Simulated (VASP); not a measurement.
Write the native input for VASP 6.6.1 that does the following.

| Property | Result |
| --- | --- |
| Task | single point |
| Functional | PBEsol |
| Potentials or basis | VASP PAW PBE potentials, release 64 (Cs_sv, H, S) |
| Cutoff | 520 eV |
| k mesh | 1 × 1 × 1 |
| Occupations | fermi-dirac, width 0.002 eV |
| Spin | no spin polarisation |
| Dipole correction | no |
| Further INCAR settings | LREAL = Auto; ALGO = Normal; EDIFF = 1e-06; NBANDS = 82 |

The structure of CsHS lies in POSCAR:

```
CsHS
1.0
    8.4761210000      0.0000000000      0.0000000000
    0.0000000000      8.4761210000      0.0000000000
    0.0000000000      0.0000000000      9.3461460000
Cs H S
8 8 8
Direct
    0.5210520237      0.0435694582      0.2430092575
   -0.0092023226     -0.0054152129      0.2354981401
   -0.0315238539     -0.0586235142      0.6423182347
   -0.0239614324      0.5319650345      0.3244973918
    0.0457048690      0.5381942990      0.8301817669
    0.5010074774      0.5451904238      0.8599694462
    0.5310683979      0.4692830600      0.2704644246
    0.4368625696     -0.0151248431      0.6330309841
    0.1930718073      0.2245248741      0.0420280188
    0.3210312831      0.6752735125      0.4814604865
    0.2580071710      0.8792701284      0.0536691809
    0.4042887071      0.4838180106      0.5394309055
    0.7279391127      0.5361886646      0.6042918653
    0.6716633705      0.0811102154     -0.1253243850
    0.6238230908      0.2891534937      0.5332037398
    0.7302160977      0.8253185626     -0.0191629791
    0.7458010569      0.1666564222     -0.0364963269
    0.1785958459      0.2828298463      0.1845787558
    0.2989693045      0.3638928703      0.5961173729
    0.7506617709      0.1952544094      0.5063049518
    0.2938136442      0.7854536291      0.3786480545
    0.6736454093      0.6727369748      0.5752638574
    0.7846159818      0.7154333922      0.0640905888
    0.2660769000      0.8875404209     -0.0887959593
```

These files were run (other wordings do the same):

INCAR

```
SYSTEM = CsHS
PREC     = Accurate       ! precision mode
ENCUT    = 520            ! plane-wave cutoff, eV
EDIFF    = 1E-6           ! SCF threshold, eV
ISMEAR   = -1             ! smearing method
SIGMA    = 0.002          ! smearing width, eV
LREAL    = Auto         
LASPH    = .TRUE.         ! aspherical terms in the spheres
NELM     = 100            ! most SCF steps
ALGO     = Normal         ! electronic algorithm
ISIF     = 2              ! what is computed and relaxed
LWAVE    = .FALSE.        ! write WAVECAR
LCHARG   = .FALSE.        ! write CHGCAR
GGA      = PS             ! functional
NBANDS   = 82             ! bands
```

KPOINTS

```
Automatic mesh
0
G
  1 1 1
  0 0 0
```

Potentials or basis: VASP PAW PBE potentials, release 64 (Cs_sv, H, S).

Run with:

```bash
$ cat potpaw_PBE.64/Cs_sv/POTCAR potpaw_PBE.64/H/POTCAR potpaw_PBE.64/S/POTCAR > POTCAR
$ mpirun -np 1 vasp_gam > vasp.out
```

Results of the run:

| Property | Result |
| --- | --- |
| Pressure | 1.7 GPa |
| Largest force | 2.703 eV/Å |
| Band gap on the k mesh | 2.71 eV |

Caveat: the k points lie up to 0.74 Å⁻¹ apart; the PAW data sets were made with another functional, which shifts forces and pressure a little; spin-orbit coupling is left out, which moves the levels of the heavy elements.

Wall time 90 s on 1 thread of Intel(R) Xeon(R) Platinum 8259CL CPU @ 2.50GHz (Skylake/Cascade Lake) (shared host), peak memory 0.6 GiB.
